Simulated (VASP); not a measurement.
# Zn4HSe4 (a cell with a defect) in VASP: single point with PBEsol

Aim: the single point of Zn4HSe4 (a cell with a defect) with PBEsol.

Everything below comes from runs of VASP 6.6.1. Logs are shortened: lines on timing, memory, paths and dates and some standing lists are left out, and cuts for length are marked.

### 1 The cell of the first run

The cell holds a defect, 9 atoms: a = 5.693 Å, b = 5.693 Å, c = 6.849 Å, α = 114.56°, β = 114.56°, γ = 90.00°.

### 2 Single point, PBEsol

Contents of INCAR:

```
SYSTEM = Zn4HSe4
PREC     = Accurate       ! precision mode
ENCUT    = 520            ! plane-wave cutoff, eV
EDIFF    = 1E-6           ! SCF threshold, eV
ISMEAR   = 0              ! smearing method
SIGMA    = 0.05           ! smearing width, eV
LREAL    = .FALSE.        ! projectors in reciprocal space
LASPH    = .TRUE.         ! aspherical terms in the spheres
NELM     = 100            ! most SCF steps
ALGO     = Normal         ! electronic algorithm
ISIF     = 2              ! what is computed and relaxed
LWAVE    = .FALSE.        ! write WAVECAR
LCHARG   = .FALSE.        ! write CHGCAR
GGA      = PS             ! functional
NELECT   = 72.0         
NBANDS   = 46             ! bands
```

Contents of KPOINTS:

```
Automatic mesh
0
G
  6 6 6
  0 0 0
```

Contents of POSCAR:

```
Zn4HSe4
1.0
   -4.0256375597     -4.0256375597      0.0000000000
   -4.0256375597      4.0256375597      0.0000000000
    4.0256375597      0.0000000000     -5.5406228226
Zn Se H
4 4 1
Direct
    0.5000000000      0.5000000000      0.0000000000
    0.0000000000      0.0000000000      0.0000000000
    0.0000000000      0.5000000000      0.0000000000
    0.5000000000      0.0000000000      0.0000000000
    0.1161581573      0.6161581573      0.7323163146
    0.6161581573      0.1161581573      0.7323163146
    0.8838418427      0.8838418427      0.2676836854
    0.3838418427      0.3838418427      0.2676836854
    0.1249704377      0.1249704377     -0.5863972203
```

Potentials or basis: VASP PAW PBE potentials, release 64 (Zn, Se, H).

Command:

```
$ cat potpaw_PBE.64/Zn/POTCAR potpaw_PBE.64/Se/POTCAR potpaw_PBE.64/H/POTCAR > POTCAR
$ mpirun -np 1 vasp_std > vasp.out
```

OUTCAR:

```text
SYSTEM = Zn4HSe4
   PREC = Accurate
   ENCUT = 520
   EDIFF = 1E-6
   ISMEAR = 0
   LREAL = .FALSE.
   LASPH = .TRUE.
   NELM = 100
   ISIF = 2
   GGA = PS
   NELECT = 72.0

 ion  position               nearest neighbor table
   1  0.500  0.500  0.000-   5 2.50   6 2.50   7 2.50   8 2.50   3 2.85   4 2.85   4 2.85   3 2.85

   2  0.000  0.000  0.000-   5 2.50   6 2.50   7 2.50   8 2.50   3 2.85   4 2.85   3 2.85   4 2.85

   3  0.000  0.500  0.000-   5 2.50   6 2.50   7 2.50   8 2.50   1 2.85   2 2.85   2 2.85   1 2.85

   4  0.500  0.000  0.000-   5 2.50   6 2.50   7 2.50   8 2.50   1 2.85   2 2.85   1 2.85   2 2.85

   5  0.116  0.616  0.732-   1 2.50   2 2.50   3 2.50   4 2.50
   6  0.616  0.116  0.732-   1 2.50   2 2.50   3 2.50   4 2.50
   7  0.884  0.884  0.268-   9 1.58   2 2.50   3 2.50   4 2.50   1 2.50
   8  0.384  0.384  0.268-   1 2.50   2 2.50   3 2.50   4 2.50
   9  0.125  0.125  0.414-   7 1.58

  LATTYP: Found a body centered tetragonal cell.
 ALAT       =     5.6931112341
 C/A-ratio  =     1.9464305526

  Lattice vectors:

 A1 = (   0.0000000000,  -4.0256375597,   5.5406228226)
 A2 = (   0.0000000000,   4.0256375597,   5.5406228226)
 A3 = (  -4.0256375597,   0.0000000000,  -5.5406228226)

Analysis of symmetry for initial positions (statically):
=====================================================================
 Subroutine PRICEL returns:
 Original cell was already a primitive cell.

 Routine SETGRP: Setting up the symmetry group for a
 body centered tetragonal supercell.

 Subroutine GETGRP returns: Found  2 space group operations
 (whereof  2 operations were pure point group operations)
 out of a pool of 16 trial point group operations.

The static configuration has the point symmetry C_1h.

Analysis of symmetry for dynamics (positions and initial velocities):
=====================================================================
 Subroutine PRICEL returns:
 Original cell was already a primitive cell.

 Routine SETGRP: Setting up the symmetry group for a
 body centered tetragonal supercell.

 Subroutine GETGRP returns: Found  2 space group operations
 (whereof  2 operations were pure point group operations)
 out of a pool of 16 trial point group operations.

The dynamic configuration has the point symmetry C_1h.

 Subroutine INISYM returns: Found  2 space group operations
 (whereof  2 operations are pure point group operations),
 and found     1 'primitive' translations

----------------------------------------------------------------------------------------

                                     Primitive cell

  volume of cell :     179.5800

  direct lattice vectors                    reciprocal lattice vectors
    -4.025637560 -4.025637560  0.000000000    -0.124203929 -0.124203929 -0.090242562
    -4.025637560  4.025637560  0.000000000    -0.124203929  0.124203929 -0.090242562
     4.025637560  0.000000000 -5.540622823     0.000000000  0.000000000 -0.180485125

  length of vectors
     5.693111234  5.693111234  6.848668413     0.197476459  0.197476459  0.180485125

  position of ions in fractional coordinates (direct lattice)
     0.500000000  0.500000000  0.000000000
     0.000000000  0.000000000  0.000000000
     0.000000000  0.500000000  0.000000000
     0.500000000  0.000000000  0.000000000
     0.116158157  0.616158157  0.732316315
     0.616158157  0.116158157  0.732316315
     0.883841843  0.883841843  0.267683685
     0.383841843  0.383841843  0.267683685
     0.124970438  0.124970438  0.413602780

  ion indices of the primitive-cell ions
   primitive index   ion index
                 1           1
                 2           2
                 3           3
                 4           4
                 5           5
                 6           6
                 7           7
                 8           8
                 9           9

----------------------------------------------------------------------------------------

 KPOINTS: Automatic mesh

Automatic generation of k-mesh.
 Grid dimensions read from file:
 generate k-points for:    6    6    6

 Generating k-lattice:

  Cartesian coordinates                     Fractional coordinates (reciprocal lattice)
    -0.020700655 -0.020700655 -0.015040427     0.166666667  0.000000000  0.000000000
    -0.020700655  0.020700655 -0.015040427     0.000000000  0.166666667  0.000000000
     0.000000000  0.000000000 -0.030080854     0.000000000  0.000000000  0.166666667

  Length of vectors
     0.032912743  0.032912743  0.030080854

  Shift w.r.t. Gamma in fractional coordinates (k-lattice)
     0.000000000  0.000000000  0.000000000

 Subroutine IBZKPT returns following result:
 ===========================================

 Found     68 irreducible k-points:

 Following reciprocal coordinates:
            Coordinates               Weight
  0.000000  0.000000  0.000000      1.000000
  0.166667  0.000000  0.000000      4.000000
  0.000000 -0.166667  0.166667      4.000000
  0.333333  0.000000  0.000000      4.000000
  0.000000 -0.333333  0.333333      4.000000
  0.500000  0.000000  0.000000      2.000000
[... 16 lines left out ...]
 -0.166667  0.166667  0.000000      2.000000
  0.166667  0.166667 -0.166667      2.000000
 [... further k-points ...]
   k-points           NKPTS =     68   k-points in BZ     NKDIM =     68   number of bands    NBANDS=     46
   number of dos      NEDOS =    301   number of ions     NIONS =      9
   total plane-waves  NPLWV =  95256
   dimension x,y,z NGX =    42 NGY =   42 NGZ =   54
   dimension x,y,z NGXF=    84 NGYF=   84 NGZF=  108
   ions per type =               4   4   1
   NGX,Y,Z   is equivalent  to a cutoff of  12.26, 12.26, 13.11 a.u.
   NGXF,Y,Z  is equivalent  to a cutoff of  24.53, 24.53, 26.22 a.u.
 SYSTEM =  Zn4HSe4
   PREC   = accura    normal or accurate (medium, high low for compatibility)
   ISTART =      0    job   : 0-new  1-cont  2-samecut
   ICHARG =      2    charge: 1-file 2-atom 10-const
   ISPIN  =      1    spin polarized calculation?
   LNONCOLLINEAR =      F non collinear calculations
   LSORBIT =      F    spin-orbit coupling
   LASPH  =      T    aspherical Exc in radial PAW
   ENCUT  =  520.0 eV  38.22 Ry    6.18 a.u.  10.59 10.59 12.73*2*pi/ulx,y,z
   NELM   =    100;   NELMIN=  2; NELMDL= -5     # of ELM steps
   EDIFF  = 0.1E-05   stopping-criterion for ELM
   LREAL  =      F    real-space projection
[... 7 lines left out ...]
   TEBEG  =    0.0;   TEEND  =   0.0 temperature during run
   PSTRESS=    0.0 pullay stress
   NELECT =      72.0000    total number of electrons
   NUPDOWN=      -1.0000    fix difference up-down
   EMIN   =  10.00;   EMAX   =-10.00  energy-range for DOS
   EFERMI =   0.00;   METHOD = LEGACY
   ISMEAR =     0;   SIGMA  =   0.05  broadening in eV -4-tet -1-fermi 0-gaus
   EFERMI_NEDOS =   21; number of points for ismear=-14 and -15
   IALGO  =     38    algorithm
   IMIX   =      4    mixing-type and parameters
     AMIX     =   0.40;   BMIX     =  1.00
     AMIX_MAG =   1.60;   BMIX_MAG =  1.00
  volume/ion in A,a.u.               =      19.95       134.65
  Fermi-wavevector in a.u.,A,eV,Ry     =   1.207164  2.281210 19.827028  1.457245
  Thomas-Fermi vector in A             =   2.342810
   LORBIT       =      0    0 simple, 1 ext, 2 COOP (PROOUT), +10 PAW based schemes
   GGA     = PS    functional components
   LHFCALC =     F    Hartree Fock is set to
   AEXX    =    0.0000 exact exchange contribution
   IVDW    =     0    specifies the selected vdW correction
   LEPSILON=     F    determine dielectric tensor
   LRPA    =     F    only Hartree local field effects (RPA)
 non-spin polarized calculation
 Gauss-broadening in eV      SIGMA  =   0.05
  energy-cutoff  :      520.00
  volume of cell :      179.58
 maximum number of plane-waves:      4858
   NGX = 21   NGY = 21   NGZ = 25

 number of electron      71.9999967 magnetization

 Free energy of the ion-electron system (eV)
  ---------------------------------------------------
  ext. energy  EPLUGINS =         0.00000000
  ---------------------------------------------------
  free energy    TOTEN  =       -30.20524127 eV

  energy without entropy =      -30.20524127  energy(sigma->0) =      -30.20524127

 E-fermi :   1.9096     XC(G=0):  -9.5701

 val. band max:        1.6813568586   @ k =   0.0000   0.0000   0.0000
 cond. band min:       2.6949943147   @ k =   0.0000   0.0000   0.0000
 fundamental gap:      1.0136374561
 Fermi energy:         1.9095631460

 k-point     1 :       0.0000    0.0000    0.0000
  band No.  band energies     occupation
      1     -12.2916      2.00000
      2     -11.0536      2.00000
      3     -10.4823      2.00000
      4     -10.4045      2.00000
      5      -5.7563      2.00000
      6      -5.4469      2.00000
[... 38 lines left out ...]
     45       7.2941      0.00000
     46       7.3937      0.00000

 k-point     2 :       0.1667    0.0000    0.0000
  band No.  band energies     occupation
      1     -12.2448      2.00000
      2     -11.0597      2.00000
      3     -10.5258      2.00000
      4     -10.4304      2.00000
      5      -5.7335      2.00000
      6      -5.4222      2.00000
[... 38 lines left out ...]
     45       7.4205      0.00000
     46       7.6218      0.00000

 k-point     3 :       0.0000   -0.1667    0.1667
  band No.  band energies     occupation
      1     -12.2481      2.00000
      2     -11.0531      2.00000
      3     -10.5250      2.00000
      4     -10.4320      2.00000
      5      -5.7269      2.00000
      6      -5.4232      2.00000
[... 38 lines left out ...]
     45       7.3713      0.00000
     46       7.5940      0.00000

 k-point     4 :       0.3333    0.0000    0.0000
  band No.  band energies     occupation
      1     -12.1429      2.00000
      2     -11.0502      2.00000
      3     -10.6527      2.00000
      4     -10.4763      2.00000
      5      -5.6976      2.00000
      6      -5.3770      2.00000
[... 920 lines left out ...]
     45       7.6287      0.00000
     46       8.1125      0.00000

 k-point    23 :      -0.1667    0.1667    0.0000
  band No.  band energies     occupation
      1     -12.2236      2.00000
      2     -11.0456      2.00000
      3     -10.5583      2.00000
      4     -10.4360      2.00000
      5      -5.7142      2.00000
      6      -5.3877      2.00000
[... 38 lines left out ...]
     45       7.3575      0.00000
     46       7.7672      0.00000

 k-point    24 :       0.1667    0.1667   -0.1667
  band No.  band energies     occupation
      1     -12.2195      2.00000
      2     -11.0569      2.00000
      3     -10.5560      2.00000
      4     -10.4358      2.00000
      5      -5.6863      2.00000
      6      -5.3908      2.00000
[... 38 lines left out ...]
     45       7.4341      0.00000
     46       7.8296      0.00000

 [... further k-points ...]
[... 5 lines left out ...]
  --------------------------------------------------------------------------------------
  -------------------------------------------------------------------------------------
  Total       -6.2733462     -6.2321047     -6.3897377      0.0000000      0.0000000     -0.6153556
  in kB      -55.9695629    -55.6016139    -57.0079845      0.0000000      0.0000000     -5.4900822
  external PRESSURE =     -56.1930537 kB  Pullay stress =       0.0000000 kB

 VOLUME and BASIS-vectors are now :
 -----------------------------------------------------------------------------
  energy-cutoff  :      520.00
  volume of cell :      179.58
      direct lattice vectors                 reciprocal lattice vectors
    -4.025637560 -4.025637560  0.000000000    -0.124203929 -0.124203929 -0.090242562
    -4.025637560  4.025637560  0.000000000    -0.124203929  0.124203929 -0.090242562
     4.025637560  0.000000000 -5.540622823     0.000000000  0.000000000 -0.180485125

 POSITION                                       TOTAL-FORCE (eV/Angst)
 -----------------------------------------------------------------------------------
     -4.02564      0.00000      0.00000         1.087807      0.000000      0.810062
      0.00000      0.00000      0.00000        -0.419148      0.000000      0.593964
     -2.01282      2.01282      0.00000        -0.076886     -0.345670      0.190233
     -2.01282     -2.01282      0.00000        -0.076886      0.345670      0.190233
      0.00000      2.01282     -4.05749        -0.157371     -0.184014     -0.241584
      0.00000     -2.01282     -4.05749        -0.157371      0.184014     -0.241584
     -6.03846      0.00000     -1.48313        -0.657249      0.000000     -1.171998
     -2.01282      0.00000     -1.48313        -0.132544      0.000000     -0.225337
      0.65884      0.00000     -2.29162         0.589648      0.000000      0.096010
 -----------------------------------------------------------------------------------
    total drift:                               -0.000098     -0.000000      0.000578

  FREE ENERGIE OF THE ION-ELECTRON SYSTEM (eV)
  ---------------------------------------------------
  free  energy   TOTEN  =       -30.2052412702 eV

  energy  without entropy=      -30.2052412702  energy(sigma->0) =      -30.20524127
```

Wall time 8.6 min (1 thread of Intel Xeon 8481C, shared host); peak memory 0.6 GiB.

What came out:

* Free energy: -30.2052 eV
* Largest force: 1.356 eV/Å

Forces on the atoms (eV/Å):
```
Zn   1.088  0.000  0.810
Zn  -0.419  0.000  0.594
Zn  -0.077 -0.346  0.190
Zn  -0.077  0.346  0.190
Se  -0.157 -0.184 -0.242
Se  -0.157  0.184 -0.242
Se  -0.657  0.000 -1.172
Se  -0.133  0.000 -0.225
H    0.590  0.000  0.096
```

Caveat: the cell carries a net charge on a neutralising background, which shifts energy and pressure; the cell is charged against a uniform background, so pressure and absolute levels hang on convention; the PAW data sets were made with another functional, which shifts forces and pressure a little.
